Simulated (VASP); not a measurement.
Runs of VASP 6.6.1 on CaZn3. The structure is that of space group Fm-3m (No. 225), or close to it. The cells are those of the table. 

```csv
cell,gap on the mesh (eV),pressure (GPa)
"a = 4.719 Å, angles 60.0°, 4 atoms",none,-1.3
"a = 4.625 Å, angles 60.0°, 4 atoms",none,2.1
"a = 4.577 Å, angles 60.0°, 4 atoms",none,4.4
"a = 4.764 Å, angles 60.0°, 4 atoms",none,(a)
```

Alike in all rows: task single point; level r2SCAN; potentials or basis VASP PAW PBE potentials, release 64 (Ca_sv, Zn); no spin polarisation; k mesh 12 × 12 × 12; cutoff (eV) 520; smearing gaussian 0.1 eV.

**Question.** Estimate the missing entries.

**Answer.** (a) -2.5.

Caveats: the PAW data sets were made with another functional, which shifts forces and pressure a little; the cell stands under pressure (at least some runs).

A gap of «none» marks levels without a gap at the run's occupations.

Time and hardware: 4 timed runs behind this (r2SCAN single point; inputs of 4 atoms) took 3.4 to 3.9 min of wall time each, on one MPI rank of Intel Xeon 6975P-C (Granite Rapids). Launch command: `mpirun -np 1 vasp_std > vasp.out`. The hosts were shared with other jobs.
